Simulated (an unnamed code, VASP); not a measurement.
Al3GaIr in VASP and in the unnamed code

```
CELL_PARAMETERS angstrom
4.60277 0.00000 0.00000
0.00000 4.60277 0.00000
0.00000 0.00000 4.60277
ATOMIC_POSITIONS crystal
Al 0.00000 0.50000 0.00000
Al 0.00000 0.00000 0.50000
Al 0.50000 0.00000 0.00000
Ga 0.00000 0.00000 0.00000
Ir 0.50000 0.50000 0.50000
```

Change from the starting cell: species swapped into the KMgF3 type (Pm-3m, No. 221).

Alike in both runs: functional PBE; k mesh 4 × 4 × 4; occupations gaussian, width 0.1 eV; no spin polarisation.

The unnamed code relaxed the structure, and its values are those at the end. VASP's run is a single point on that final structure, the one shown.

```csv
,VASP,unnamed code
version,VASP 6.6.1,unnamed code
potentials or method,"VASP PAW PBE potentials, release 64 (Al, Ga_d, Ir)","scalar-relativistic, plane waves, PAW"
plane-wave cutoff (eV),520,420
valence electrons in the cell,31,39
```

|  | VASP | unnamed code | unnamed code less VASP |
| --- | --- | --- | --- |
| gap on the k mesh at the Fermi level (eV) | none | none | - |
| pressure (GPa) | 0.0 | 0.0 | +0.03 |

A gap of «none» marks a metal or a gap that the smearing closes. VASP's potentials hold 31 valence electrons a cell and the unnamed code's 39, so a difference there can come from the potentials and not from the codes.

Spin-orbit coupling is off throughout.

Run times:

- unnamed code: 8 s of wall time on 1 thread of an Intel Xeon 6975P-C (Granite Rapids), started by `dft run input.yaml --threads 1 --pin off --max-ram 2560MiB --backend cpu --events-out ev --progress --plain --runs-dir out`.

Each time is that of a single run on a shared host, so it is rough. The unnamed code's time covers its whole relaxation, of 9 steps. The unnamed code was a development build.
